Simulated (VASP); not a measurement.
# LiO (P6_3/mmc) in VASP: a series of runs

Runs on LiO. Level: PBE+D3(BJ). Tasks: single point, relaxation of cell and atoms.

Everything below comes from runs of VASP 6.6.1. Logs are shortened: lines on timing, memory, paths and dates and some standing lists are left out, and cuts for length are marked.

### 1 The cell of the first run

The structure is hexagonal, space group P6_3/mmc (No. 194). The conventional cell has a = 3.108 Å, b = 3.108 Å, c = 7.536 Å, α = 90.00°, β = 90.00°, γ = 120.00°. Within 2.8 Å of Li (site symmetry -3m) lie 6 O at 2.11 Å and 6 Li at 2.60 Å. Li (site symmetry -6m2) has 6 O at 1.95 Å and 6 Li at 2.60 Å within 2.7 Å. O (site symmetry 3m) has 1 O at 1.54 Å and 3 Li at 1.95 Å within 2.0 Å.

### 2 Single point, PBE+D3(BJ)

Input file INCAR:

```
SYSTEM = LiO
  ALGO = Normal
  EDIFF = 1E-6
  ENCUT = 520
  GGA = PE
  ISIF = 2
  ISMEAR = 0
  IVDW = 12
  LASPH = .TRUE.
  LCHARG = .FALSE.
  LREAL = .FALSE.
  LWAVE = .FALSE.
  NBANDS = 28
  NELM = 100
  PREC = Accurate
  SIGMA = 0.02
```

Input file KPOINTS:

```
k-points
0
G
  12 12 4
  0 0 0
```

Input file POSCAR:

```
LiO
1.0
    3.1077730694      0.0000000000      0.0000000000
   -1.5538865347      2.6914104273      0.0000000000
    0.0000000000      0.0000000000      7.5359134499
Li O
4 4
Direct
    0.0000000000      0.0000000000      0.0000000000
    0.0000000000      0.0000000000      0.5000000000
    0.3333333333      0.6666666667      0.2500000000
    0.6666666667      0.3333333333      0.7500000000
    0.3333333333      0.6666666667      0.6479850250
    0.6666666667      0.3333333333      0.1479850250
    0.6666666667      0.3333333333      0.3520149750
    0.3333333333      0.6666666667      0.8520149750
```

Potentials or basis: VASP PAW PBE potentials, release 64 (Li_sv, O).

Started as:

```bash
> cat potpaw_PBE.64/Li_sv/POTCAR potpaw_PBE.64/O/POTCAR > POTCAR
> mpirun -np 1 vasp_std > vasp.out
```

OUTCAR:

```text
SYSTEM = LiO
   EDIFF = 1E-6
   ENCUT = 520
   GGA = PE
   ISIF = 2
   ISMEAR = 0
   IVDW = 12
   LASPH = .TRUE.
   LREAL = .FALSE.
   NELM = 100
   PREC = Accurate
 IVDW          = 12

 ion  position               nearest neighbor table
   1  0.000  0.000  0.000-   6 2.11   8 2.11   6 2.11   8 2.11   6 2.11   8 2.11   3 2.60   4 2.60
                             3 2.60   4 2.60   4 2.60   3 2.60
   2  0.000  0.000  0.500-   5 2.11   7 2.11   7 2.11   5 2.11   7 2.11   5 2.11   3 2.60   4 2.60
                             3 2.60   4 2.60   4 2.60   3 2.60
   3  0.333  0.667  0.250-   6 1.95   7 1.95   6 1.95   7 1.95   6 1.95   7 1.95   1 2.60   2 2.60
                             1 2.60   2 2.60   1 2.60   2 2.60
   4  0.667  0.333  0.750-   5 1.95   8 1.95   5 1.95   8 1.95   5 1.95   8 1.95   1 2.60   2 2.60
                             1 2.60   2 2.60   1 2.60   2 2.60
   5  0.333  0.667  0.648-   8 1.54   4 1.95   4 1.95   4 1.95   2 2.11   2 2.11   2 2.11
   6  0.667  0.333  0.148-   7 1.54   3 1.95   3 1.95   3 1.95   1 2.11   1 2.11   1 2.11
   7  0.667  0.333  0.352-   6 1.54   3 1.95   3 1.95   3 1.95   2 2.11   2 2.11   2 2.11
   8  0.333  0.667  0.852-   5 1.54   4 1.95   4 1.95   4 1.95   1 2.11   1 2.11   1 2.11

  LATTYP: Found a hexagonal cell.
 ALAT       =     3.1077730694
 C/A-ratio  =     2.4248596283

  Lattice vectors:

 A1 = (   3.1077730694,   0.0000000000,   0.0000000000)
 A2 = (  -1.5538865347,   2.6914104273,   0.0000000000)
 A3 = (   0.0000000000,   0.0000000000,   7.5359134499)

Analysis of symmetry for initial positions (statically):
=====================================================================
 Subroutine PRICEL returns:
 Original cell was already a primitive cell.

 Routine SETGRP: Setting up the symmetry group for a
 hexagonal supercell.

 Subroutine GETGRP returns: Found 24 space group operations
 (whereof 12 operations were pure point group operations)
 out of a pool of 24 trial point group operations.

The static configuration has the point symmetry D_3d.
 The point group associated with its full space group is D_6h.

Analysis of symmetry for dynamics (positions and initial velocities):
=====================================================================
 Subroutine PRICEL returns:
 Original cell was already a primitive cell.

 Routine SETGRP: Setting up the symmetry group for a
 hexagonal supercell.

 Subroutine GETGRP returns: Found 24 space group operations
 (whereof 12 operations were pure point group operations)
 out of a pool of 24 trial point group operations.

The dynamic configuration has the point symmetry D_3d.
 The point group associated with its full space group is D_6h.

 Subroutine INISYM returns: Found 24 space group operations
 (whereof 12 operations are pure point group operations),
 and found     1 'primitive' translations

----------------------------------------------------------------------------------------

                                     Primitive cell

  volume of cell :      63.0326

  direct lattice vectors                    reciprocal lattice vectors
     3.107773069  0.000000000  0.000000000     0.321773816  0.185776199  0.000000000
    -1.553886535  2.691410427  0.000000000     0.000000000  0.371552399  0.000000000
     0.000000000  0.000000000  7.535913450     0.000000000  0.000000000  0.132697915

  length of vectors
     3.107773069  3.107773069  7.535913450     0.371552399  0.371552399  0.132697915

  position of ions in fractional coordinates (direct lattice)
     0.000000000  0.000000000  0.000000000
     0.000000000  0.000000000  0.500000000
     0.333333333  0.666666667  0.250000000
     0.666666667  0.333333333  0.750000000
     0.333333333  0.666666667  0.647985025
     0.666666667  0.333333333  0.147985025
     0.666666667  0.333333333  0.352014975
     0.333333333  0.666666667  0.852014975

  ion indices of the primitive-cell ions
   primitive index   ion index
                 1           1
                 2           2
                 3           3
                 4           4
                 5           5
                 6           6
                 7           7
                 8           8

----------------------------------------------------------------------------------------

 KPOINTS: k-points

Automatic generation of k-mesh.
 Grid dimensions read from file:
 generate k-points for:   12   12    4

 Generating k-lattice:

  Cartesian coordinates                     Fractional coordinates (reciprocal lattice)
     0.026814485  0.015481350  0.000000000     0.083333333  0.000000000  0.000000000
     0.000000000  0.030962700  0.000000000     0.000000000  0.083333333  0.000000000
     0.000000000  0.000000000  0.033174479     0.000000000  0.000000000  0.250000000

  Length of vectors
     0.030962700  0.030962700  0.033174479

  Shift w.r.t. Gamma in fractional coordinates (k-lattice)
     0.000000000  0.000000000  0.000000000

 Subroutine IBZKPT returns following result:
 ===========================================

 Found     57 irreducible k-points:

 Following reciprocal coordinates:
            Coordinates               Weight
  0.000000  0.000000  0.000000      1.000000
  0.083333  0.000000  0.000000      6.000000
  0.166667 -0.000000  0.000000      6.000000
  0.250000  0.000000  0.000000      6.000000
  0.333333 -0.000000  0.000000      6.000000
  0.416667 -0.000000  0.000000      6.000000
[... 16 lines left out ...]
  0.250000  0.000000  0.250000     12.000000
  0.333333 -0.000000  0.250000     12.000000
 [... further k-points ...]
   k-points           NKPTS =     57   k-points in BZ     NKDIM =     57   number of bands    NBANDS=     28
   number of dos      NEDOS =    301   number of ions     NIONS =      8
   total plane-waves  NPLWV =  32256
   dimension x,y,z NGX =    24 NGY =   24 NGZ =   56
   dimension x,y,z NGXF=    48 NGYF=   48 NGZF=  112
   ions per type =               4   4
   NGX,Y,Z   is equivalent  to a cutoff of  12.84, 12.84, 12.35 a.u.
   NGXF,Y,Z  is equivalent  to a cutoff of  25.68, 25.68, 24.71 a.u.
 SYSTEM =  LiO
   PREC   = accura    normal or accurate (medium, high low for compatibility)
   ISTART =      0    job   : 0-new  1-cont  2-samecut
   ICHARG =      2    charge: 1-file 2-atom 10-const
   ISPIN  =      1    spin polarized calculation?
   LNONCOLLINEAR =      F non collinear calculations
   LSORBIT =      F    spin-orbit coupling
   LASPH  =      T    aspherical Exc in radial PAW
   ENCUT  =  520.0 eV  38.22 Ry    6.18 a.u.   5.78  5.78 14.01*2*pi/ulx,y,z
   NELM   =    100;   NELMIN=  2; NELMDL= -5     # of ELM steps
   EDIFF  = 0.1E-05   stopping-criterion for ELM
   LREAL  =      F    real-space projection
   EDIFFG = 0.1E-04   stopping-criterion for IOM
   NSW    =      0    number of steps for IOM
   IBRION =     -1    ionic relax: 0-MD 1-quasi-New 2-CG
   NFREE  =      0    steps in history (QN), initial steepest desc. (CG)
   ISIF   =      2    stress and relaxation
   ISYM   =      2    0-nonsym 1-usesym 2-fastsym
   POTIM  = 0.5000    time-step for ionic-motion
   TEBEG  =    0.0;   TEEND  =   0.0 temperature during run
   PSTRESS=    0.0 pullay stress
   NELECT =      36.0000    total number of electrons
   NUPDOWN=      -1.0000    fix difference up-down
   EMIN   =  10.00;   EMAX   =-10.00  energy-range for DOS
   EFERMI =   0.00;   METHOD = LEGACY
   ISMEAR =     0;   SIGMA  =   0.02  broadening in eV -4-tet -1-fermi 0-gaus
   EFERMI_NEDOS =   21; number of points for ismear=-14 and -15
   IALGO  =     38    algorithm
   IMIX   =      4    mixing-type and parameters
     AMIX     =   0.40;   BMIX     =  1.00
     AMIX_MAG =   1.60;   BMIX_MAG =  1.00
  volume/ion in A,a.u.               =       7.88        53.17
  Fermi-wavevector in a.u.,A,eV,Ry     =   1.358274  2.566765 25.101489  1.844907
  Thomas-Fermi vector in A             =   2.485121
   LORBIT       =      0    0 simple, 1 ext, 2 COOP (PROOUT), +10 PAW based schemes
   GGA     = PE    functional components
   LHFCALC =     F    Hartree Fock is set to
   AEXX    =    0.0000 exact exchange contribution
   IVDW    =    12    specifies the selected vdW correction
   LEPSILON=     F    determine dielectric tensor
   LRPA    =     F    only Hartree local field effects (RPA)
 non-spin polarized calculation
 Gauss-broadening in eV      SIGMA  =   0.02
  energy-cutoff  :      520.00
  volume of cell :       63.03
 maximum number of plane-waves:      1720
 NGX is ok and might be reduce to    24
   NGX = 11   NGY = 11   NGZ = 29

 number of electron      35.9999983 magnetization

 Free energy of the ion-electron system (eV)
  ---------------------------------------------------
  ext. energy  EPLUGINS =         0.00000000
  ---------------------------------------------------
  free energy    TOTEN  =       -38.87982995 eV

  energy without entropy =      -38.87982995  energy(sigma->0) =      -38.87982995

 E-fermi :   2.8839     XC(G=0): -10.2996

 val. band max:        2.8008323552   @ k =   0.0833   0.0000   0.0000
 cond. band min:       4.9604088776   @ k =   0.0000   0.0000   0.0000
 fundamental gap:      2.1595765224
 Fermi energy:         2.8838829851

 k-point     1 :       0.0000    0.0000    0.0000
  band No.  band energies     occupation
      1     -41.1840      2.00000
      2     -41.1714      2.00000
      3     -40.8781      2.00000
      4     -40.8664      2.00000
      5     -18.0009      2.00000
      6     -17.7887      2.00000
[... 20 lines left out ...]
     27      16.6271      0.00000
     28      16.6561      0.00000

 k-point     2 :       0.0833    0.0000    0.0000
  band No.  band energies     occupation
      1     -41.1823      2.00000
      2     -41.1704      2.00000
      3     -40.8765      2.00000
      4     -40.8656      2.00000
      5     -17.9896      2.00000
      6     -17.7814      2.00000
[... 674 lines left out ...]
 k-point    24 :       0.3333   -0.0000    0.2500
  band No.  band energies     occupation
      1     -41.1643      2.00000
      2     -41.1612      2.00000
      3     -40.8596      2.00000
      4     -40.8572      2.00000
      5     -17.8377      2.00000
      6     -17.7354      2.00000
[... 20 lines left out ...]
     27      16.8661      0.00000
     28      16.9272      0.00000

 [... further k-points ...]

------------------------ aborting loop because EDIFF is reached ----------------------------------------

 Edisp (eV)   -1.67460

 E8    (eV) :    -0.6125

  FORCE on cell =-STRESS in cart. coord.  units (eV):
  Direction    XX          YY          ZZ          XY          YZ          ZX
  --------------------------------------------------------------------------------------
  -------------------------------------------------------------------------------------
  Total      -0.06252    -0.06252     0.28653     0.00000     0.00000     0.00000
  in kB      -1.58922    -1.58922     7.28318     0.00000     0.00000     0.00000
  external pressure =        1.37 kB  Pullay stress =        0.00 kB

 VOLUME and BASIS-vectors are now :
 -----------------------------------------------------------------------------
  energy-cutoff  :      520.00
  volume of cell :       63.03
      direct lattice vectors                 reciprocal lattice vectors
     3.107773069  0.000000000  0.000000000     0.321773816  0.185776199  0.000000000
    -1.553886535  2.691410427  0.000000000     0.000000000  0.371552399  0.000000000
     0.000000000  0.000000000  7.535913450     0.000000000  0.000000000  0.132697915

 POSITION                                       TOTAL-FORCE (eV/Angst)
 -----------------------------------------------------------------------------------
      0.00000      0.00000      0.00000         0.000000      0.000000      0.000000
      0.00000      0.00000      3.76796         0.000000      0.000000      0.000000
     -0.00000      1.79427      1.88398         0.000000     -0.000000      0.000000
      1.55389      0.89714      5.65194         0.000000      0.000000      0.000000
     -0.00000      1.79427      4.88316        -0.000000      0.000000     -0.143059
      1.55389      0.89714      1.11520         0.000000     -0.000000     -0.143059
      1.55389      0.89714      2.65275         0.000000     -0.000000      0.143059
     -0.00000      1.79427      6.42071        -0.000000      0.000000      0.143059
 -----------------------------------------------------------------------------------
    total drift:                                0.000000     -0.000000      0.000000

  FREE ENERGIE OF THE ION-ELECTRON SYSTEM (eV)
  ---------------------------------------------------
  free  energy   TOTEN  =       -40.5544343471 eV

  energy  without entropy=      -40.5544343471  energy(sigma->0) =      -40.55443435
```

Wall time 38 s (1 thread of Intel Xeon 6975P-C (Granite Rapids), shared host); peak memory 0.22 GiB.

Results:

| Property | Result |
| --- | --- |
| Free energy | -40.5544 eV |
| Largest force | 0.143 eV/Å |
| Band gap on the k mesh | 2.16 eV (least direct gap 2.17 eV) |
| Dispersion energy per atom | -0.209 eV |

Forces on the atoms (eV/Å):
```
Li   0.000  0.000  0.000
Li   0.000  0.000  0.000
Li   0.000  0.000  0.000
Li   0.000  0.000  0.000
O    0.000  0.000 -0.143
O    0.000  0.000 -0.143
O    0.000  0.000  0.143
O    0.000  0.000  0.143
```

Caveat: the cutoff is under 1.25 times the usual one of these potentials, so pressure, stress and relaxed cells hold a basis-set (Pulay) error. A k mesh can miss the band edges.

### 3 Relaxation of cell and atoms, PBE+D3(BJ)

This run uses another cell than the first one, of 8.31 Å³/atom.

Input file INCAR:

```
ALGO = Fast
EDIFF = 1E-6
EDIFFG = -0.02
ENCUT = 600
GGA = PE
IBRION = 2
ISIF = 3
ISMEAR = 0
IVDW = 12
LASPH = True
LCHARG = False
LREAL = False
LWAVE = False
NELM = 100
NSW = 70
PREC = Accurate
SIGMA = 0.02
```

Input file KPOINTS:

```
k-points
0
Gamma
  12 12 4
```

Input file POSCAR:

```
LiO
1.0
    3.1593752768      0.0000000000      0.0000000000
   -1.5796876384      2.7360992498      0.0000000000
    0.0000000000      0.0000000000      7.6888881914
Li O
4 4
Direct
    0.0000000000      0.0000000000      0.0000000000
    0.0000000000      0.0000000000      0.5000000000
    0.3333333333      0.6666666667      0.2500000000
    0.6666666667      0.3333333333      0.7500000000
    0.3333333333      0.6666666667      0.6496889737
    0.6666666667      0.3333333333      0.1496889737
    0.6666666667      0.3333333333      0.3503110263
    0.3333333333      0.6666666667      0.8503110263
```

Potentials or basis: VASP PAW PBE potentials, release 64 (Li_sv, O).

Started as:

```bash
> cat potpaw_PBE.64/Li_sv/POTCAR potpaw_PBE.64/O/POTCAR > POTCAR
> mpirun -np 1 vasp_std > vasp.out
```

It took 6.4 min on 1 thread of Intel Xeon 6975P-C (Granite Rapids), shared host; peak memory 0.28 GiB.

It converged, with:

* Free energy: -40.5802 eV
* Relaxed volume: 7.83 Å³/atom
* Relaxed cell: a = 3.100 Å, b = 3.100 Å, c = 7.526 Å, α = 90.00°, β = 90.00°, γ = 120.00°
* Space group after relaxing (to 0.1 Å): P6_3/mmc (No. 194)
* Energy gained by relaxing: 7.0 meV/atom
* Ionic steps: 7
* Pressure after relaxing: -0.1 GPa
* Largest force after relaxing: 0.009 eV/Å
* Band gap on the k mesh: 2.10 eV (least direct gap 2.11 eV)
* Dispersion energy per atom: -0.211 eV

Forces on the atoms (eV/Å):
```
Li   0.000  0.000  0.000
Li   0.000  0.000  0.000
Li   0.000  0.000  0.000
Li   0.000  0.000  0.000
O    0.000  0.000  0.009
O    0.000  0.000  0.009
O    0.000  0.000 -0.009
O    0.000  0.000 -0.009
```

Stress tensor (GPa, compression positive):
```
 0.07  0.00  0.00
 0.00  0.07  0.00
 0.00  0.00 -0.31
```

Step by step:
```tsv
step	energy change (eV)	largest force (eV/Å)	pressure (GPa)	volume (Å³)
1	0.0000	0.1250	-4.07	66.47
2	-0.0413	0.1168	-1.99	64.46
3	-0.0540	0.1014	0.29	62.69
4	-0.0540	0.1081	0.05	62.77
5	-0.0547	0.0984	-0.40	62.76
6	-0.0550	0.0281	-0.26	62.77
7	-0.0560	0.0092	-0.06	62.63
```

Final structure:
```cif
data_structure
_symmetry_space_group_name_H-M 'P 1'
_symmetry_Int_Tables_number 1
_cell_length_a 3.0999
_cell_length_b 3.0999
_cell_length_c 7.5263
_cell_angle_alpha 90.000
_cell_angle_beta 90.000
_cell_angle_gamma 120.000
_cell_volume 62.63
loop_
_atom_site_label
_atom_site_type_symbol
_atom_site_fract_x
_atom_site_fract_y
_atom_site_fract_z
_atom_site_occupancy
Li1 Li 0.00000 0.00000 0.00000 1
Li2 Li 0.00000 0.00000 0.50000 1
Li3 Li 0.33333 0.66667 0.25000 1
Li4 Li 0.66667 0.33333 0.75000 1
O1 O 0.33333 0.66667 0.64742 1
O2 O 0.66667 0.33333 0.14742 1
O3 O 0.66667 0.33333 0.35258 1
O4 O 0.33333 0.66667 0.85258 1
```

Levels at points of the mesh, in eV from the valence-band top:
```csv
k point,band 14,band 15,band 16,band 17,band 18,band 19,band 20,band 21,band 22,band 23
"(0.00, 0.00, 0.00)",-3.25,-0.29,-0.29,-0.01,-0.01,2.10,4.32,6.41,7.04,9.25
"(0.50, 0.00, 0.00)",-3.75,-2.32,-2.22,-1.04,-0.14,2.96,3.91,8.07,9.13,10.75
"(0.00, 0.00, 0.50)",-3.34,-0.15,-0.15,-0.15,-0.15,3.27,3.27,6.91,6.91,8.81
"(0.50, 0.00, 0.50)",-4.03,-1.98,-1.98,-0.57,-0.57,3.24,3.24,8.67,8.67,10.81
```

Caveat: the cutoff is under 1.25 times the usual one of these potentials, so pressure, stress and relaxed cells hold a basis-set (Pulay) error. A k mesh can miss the band edges.
